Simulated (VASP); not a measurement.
# Si2HF in VASP: a series of runs

Runs on Si2HF. Level: PBEsol. Tasks: single point.

All numbers are computed with VASP 6.6.1; they aren't measurements. Logs are shortened: lines on timing, memory, paths and dates and some standing lists are left out, and cuts for length are marked.

**1. The cell of the first run**

The cell holds a slab with vacuum, 4 atoms: a = 3.893 Å, b = 3.893 Å, c = 31.052 Å, α = 90.00°, β = 90.00°, γ = 120.00°.

**2. Single point, PBEsol**

Input file INCAR:

```
ALGO = Normal
DIPOL = 0.5 0.5 0.321
EDIFF = 1E-6
ENCUT = 520
GGA = PS
GGA_COMPAT = False
IDIPOL = 3
ISIF = 2
ISMEAR = 0
LASPH = True
LCHARG = False
LDIPOL = True
LREAL = False
LWAVE = False
NBANDS = 16
NELM = 120
NELMDL = -8
PREC = Accurate
SIGMA = 0.01
```

Input file KPOINTS:

```
k-points
0
Gamma
  2 2 1
```

Input file POSCAR:

```
Si2HF
1.0
    3.8933036668      0.0000000000      0.0000000000
   -1.9466518334      3.3716998801      0.0000000000
    0.0000000000      0.0000000000     31.0516000000
Si H F
2 1 1
Direct
    0.3333333333      0.6666666667      0.3335710816
    0.6666666667      0.3333333333      0.3106869026
    0.3333333333      0.6666666667      0.3816887294
    0.6666666667      0.3333333333      0.2590176683
```

Potentials or basis: VASP PAW PBE potentials, release 64 (Si, H, F).

Run with:

```bash
cat potpaw_PBE.64/Si/POTCAR potpaw_PBE.64/H/POTCAR potpaw_PBE.64/F/POTCAR > POTCAR
mpirun -np 1 vasp_std > vasp.out
```

OUTCAR:

```text
EDIFF = 1E-6
   ENCUT = 520
   GGA = PS
   ISIF = 2
   ISMEAR = 0
   LASPH = True
   LREAL = False
   NELM = 120
   NELMDL = -8
   PREC = Accurate

 ion  position               nearest neighbor table
   1  0.333  0.667  0.334-   3 1.49   2 2.36   2 2.36   2 2.36
   2  0.667  0.333  0.311-   4 1.60   1 2.36   1 2.36   1 2.36
   3  0.333  0.667  0.382-   1 1.49
   4  0.667  0.333  0.259-   2 1.60

  LATTYP: Found a hexagonal cell.
 ALAT       =     3.8933036668
 C/A-ratio  =     7.9756429648

  Lattice vectors:

 A1 = (   3.8933036668,   0.0000000000,   0.0000000000)
 A2 = (  -1.9466518334,   3.3716998801,   0.0000000000)
 A3 = (   0.0000000000,   0.0000000000,  31.0516000000)

Analysis of symmetry for initial positions (statically):
=====================================================================
 Subroutine PRICEL returns:
 Original cell was already a primitive cell.

 Routine SETGRP: Setting up the symmetry group for a
 hexagonal supercell.

 Subroutine GETGRP returns: Found  6 space group operations
 (whereof  6 operations were pure point group operations)
 out of a pool of 24 trial point group operations.

The static configuration has the point symmetry C_3v.

Analysis of symmetry for dynamics (positions and initial velocities):
=====================================================================
 Subroutine PRICEL returns:
 Original cell was already a primitive cell.

 Routine SETGRP: Setting up the symmetry group for a
 hexagonal supercell.

 Subroutine GETGRP returns: Found  6 space group operations
 (whereof  6 operations were pure point group operations)
 out of a pool of 24 trial point group operations.

The dynamic configuration has the point symmetry C_3v.

 Subroutine INISYM returns: Found  6 space group operations
 (whereof  6 operations are pure point group operations),
 and found     1 'primitive' translations

----------------------------------------------------------------------------------------

                                     Primitive cell

  volume of cell :     407.6160

  direct lattice vectors                    reciprocal lattice vectors
     3.893303667  0.000000000  0.000000000     0.256851272  0.148293151  0.000000000
    -1.946651833  3.371699880  0.000000000     0.000000000  0.296586302  0.000000000
     0.000000000  0.000000000 31.051600000     0.000000000  0.000000000  0.032204460

  length of vectors
     3.893303667  3.893303667 31.051600000     0.296586302  0.296586302  0.032204460

  position of ions in fractional coordinates (direct lattice)
     0.333333333  0.666666667  0.333571082
     0.666666667  0.333333333  0.310686903
     0.333333333  0.666666667  0.381688729
     0.666666667  0.333333333  0.259017668

  ion indices of the primitive-cell ions
   primitive index   ion index
                 1           1
                 2           2
                 3           3
                 4           4

----------------------------------------------------------------------------------------

 KPOINTS: k-points

Automatic generation of k-mesh.
 Grid dimensions read from file:
 generate k-points for:    2    2    1

 Generating k-lattice:

  Cartesian coordinates                     Fractional coordinates (reciprocal lattice)
     0.128425636  0.074146576  0.000000000     0.500000000  0.000000000  0.000000000
     0.000000000  0.148293151  0.000000000     0.000000000  0.500000000  0.000000000
     0.000000000  0.000000000  0.032204460     0.000000000  0.000000000  1.000000000

  Length of vectors
     0.148293151  0.148293151  0.032204460

  Shift w.r.t. Gamma in fractional coordinates (k-lattice)
     0.000000000  0.000000000  0.000000000

 Subroutine IBZKPT returns following result:
 ===========================================

 Found      2 irreducible k-points:

 Following reciprocal coordinates:
            Coordinates               Weight
  0.000000  0.000000  0.000000      1.000000
  0.500000 -0.000000  0.000000      3.000000
   k-points           NKPTS =      2   k-points in BZ     NKDIM =      2   number of bands    NBANDS=     16
   number of dos      NEDOS =    301   number of ions     NIONS =      4
   total plane-waves  NPLWV = 216000
   dimension x,y,z NGX =    30 NGY =   30 NGZ =  240
   dimension x,y,z NGXF=    60 NGYF=   60 NGZF=  480
   ions per type =               2   1   1
   NGX,Y,Z   is equivalent  to a cutoff of  12.81, 12.81, 12.85 a.u.
   NGXF,Y,Z  is equivalent  to a cutoff of  25.62, 25.62, 25.70 a.u.
 SYSTEM =  unknown system
   PREC   = accura    normal or accurate (medium, high low for compatibility)
   ISTART =      0    job   : 0-new  1-cont  2-samecut
   ICHARG =      2    charge: 1-file 2-atom 10-const
   ISPIN  =      1    spin polarized calculation?
   LNONCOLLINEAR =      F non collinear calculations
   LSORBIT =      F    spin-orbit coupling
   LASPH  =      T    aspherical Exc in radial PAW
   ENCUT  =  520.0 eV  38.22 Ry    6.18 a.u.   7.24  7.24 57.74*2*pi/ulx,y,z
   NELM   =    120;   NELMIN=  2; NELMDL= -8     # of ELM steps
   EDIFF  = 0.1E-05   stopping-criterion for ELM
   LREAL  =      F    real-space projection
   EDIFFG = 0.1E-04   stopping-criterion for IOM
   NSW    =      0    number of steps for IOM
   IBRION =     -1    ionic relax: 0-MD 1-quasi-New 2-CG
   NFREE  =      0    steps in history (QN), initial steepest desc. (CG)
   ISIF   =      2    stress and relaxation
   ISYM   =      2    0-nonsym 1-usesym 2-fastsym
   POTIM  = 0.5000    time-step for ionic-motion
   TEBEG  =    0.0;   TEEND  =   0.0 temperature during run
   PSTRESS=    0.0 pullay stress
   NELECT =      16.0000    total number of electrons
   NUPDOWN=      -1.0000    fix difference up-down
   EMIN   =  10.00;   EMAX   =-10.00  energy-range for DOS
   EFERMI =   0.00;   METHOD = LEGACY
   ISMEAR =     0;   SIGMA  =   0.01  broadening in eV -4-tet -1-fermi 0-gaus
   EFERMI_NEDOS =   21; number of points for ismear=-14 and -15
   IALGO  =     38    algorithm
   IMIX   =      4    mixing-type and parameters
     AMIX     =   0.40;   BMIX     =  1.00
     AMIX_MAG =   1.60;   BMIX_MAG =  1.00
  volume/ion in A,a.u.               =     101.90       687.68
  Fermi-wavevector in a.u.,A,eV,Ry     =   0.556371  1.051389  4.211665  0.309549
  Thomas-Fermi vector in A             =   1.590509
   LORBIT       =      0    0 simple, 1 ext, 2 COOP (PROOUT), +10 PAW based schemes
   GGA     = PS    functional components
   LHFCALC =     F    Hartree Fock is set to
   AEXX    =    0.0000 exact exchange contribution
   IVDW    =     0    specifies the selected vdW correction
   LEPSILON=     F    determine dielectric tensor
   LRPA    =     F    only Hartree local field effects (RPA)
 non-spin polarized calculation
 Gauss-broadening in eV      SIGMA  =   0.01
  energy-cutoff  :      520.00
  volume of cell :      407.62
 maximum number of plane-waves:     11005
 NGX is ok and might be reduce to    30
   NGX = 15   NGY = 15   NGZ =115

 number of electron      15.9999991 magnetization

 dipolmoment           0.000000      0.000000     -0.143148 electrons x Angstroem

 Free energy of the ion-electron system (eV)
  ---------------------------------------------------
  ext. energy  EPLUGINS =         0.00000000
  ---------------------------------------------------
  free energy    TOTEN  =       -18.67741357 eV

  energy without entropy =      -18.67741357  energy(sigma->0) =      -18.67741357

 E-fermi :  -4.1544     XC(G=0):  -1.6500

 val. band max:       -4.2653050806   @ k =   0.0000   0.0000   0.0000
 cond. band min:      -2.7837668163   @ k =   0.0000   0.0000   0.0000
 fundamental gap:      1.4815382642
 Fermi energy:        -4.1543592547

 k-point     1 :       0.0000    0.0000    0.0000
  band No.  band energies     occupation
      1     -28.6211      2.00000
      2     -14.6974      2.00000
      3     -11.1794      2.00000
      4      -9.3374      2.00000
      5      -9.3374      2.00000
      6      -8.3757      2.00000
[... 8 lines left out ...]
     15       1.4510      0.00000
     16       2.0582      0.00000

 k-point     2 :       0.5000   -0.0000    0.0000
  band No.  band energies     occupation
      1     -28.5991      2.00000
      2     -12.8996      2.00000
      3     -11.7923      2.00000
      4      -9.9063      2.00000
      5      -9.4819      2.00000
      6      -9.2296      2.00000
[... 8 lines left out ...]
     15       3.7921      0.00000
     16       3.8317      0.00000

------------------------ aborting loop because EDIFF is reached ----------------------------------------

 vacuum level on the upper side and lower side of the slab       (xc-potential included)        -0.977         0.964

  FORCE on cell =-STRESS in cart. coord.  units (eV):
  Direction    XX          YY          ZZ          XY          YZ          ZX
  --------------------------------------------------------------------------------------
  -------------------------------------------------------------------------------------
  Total        1.5641152      1.5641152      1.0619070     -0.0000000      0.0000000      0.0000000
  in kB        6.1479190      6.1479190      4.1739372     -0.0000000      0.0000000      0.0000000
  external PRESSURE =       5.4899251 kB  Pullay stress =       0.0000000 kB

 VOLUME and BASIS-vectors are now :
 -----------------------------------------------------------------------------
  energy-cutoff  :      520.00
  volume of cell :      407.62
      direct lattice vectors                 reciprocal lattice vectors
     3.893303667  0.000000000  0.000000000     0.256851272  0.148293151  0.000000000
    -1.946651833  3.371699880  0.000000000     0.000000000  0.296586302  0.000000000
     0.000000000  0.000000000 31.051600000     0.000000000  0.000000000  0.032204460

 POSITION                                       TOTAL-FORCE (eV/Angst)
 -----------------------------------------------------------------------------------
     -0.00000      2.24780     10.35792         0.000000     -0.000000     -0.414428
      1.94665      1.12390      9.64733         0.000000     -0.000000      0.910202
     -0.00000      2.24780     11.85205         0.000000     -0.000000      0.162059
      1.94665      1.12390      8.04291        -0.000000      0.000000     -0.657834
 -----------------------------------------------------------------------------------
    total drift:                               -0.000000      0.000000      0.000233

  FREE ENERGIE OF THE ION-ELECTRON SYSTEM (eV)
  ---------------------------------------------------
  free  energy   TOTEN  =       -18.6774135707 eV

  energy  without entropy=      -18.6774135707  energy(sigma->0) =      -18.67741357

 vacuum level on the upper side and lower side of the slab         0.316         2.289
```

It took 66 s on 1 thread of Intel Xeon 8481C, shared host; peak memory 0.49 GiB.

Results:

```yaml
Free_energy: -18.6774 eV
Largest_force: 0.910 eV/Å
Band_gap_on_the_k_mesh: 1.48 eV
```

Forces on the atoms (eV/Å):
```
Si   0.000  0.000 -0.414
Si   0.000  0.000  0.910
H    0.000  0.000  0.162
F    0.000  0.000 -0.658
```

Caveat: the k points lie up to 0.93 Å⁻¹ apart, too coarse for converged energies, forces and pressures; the PAW data sets were made with another functional, which shifts forces and pressure a little.

[end of part 1 of 2]
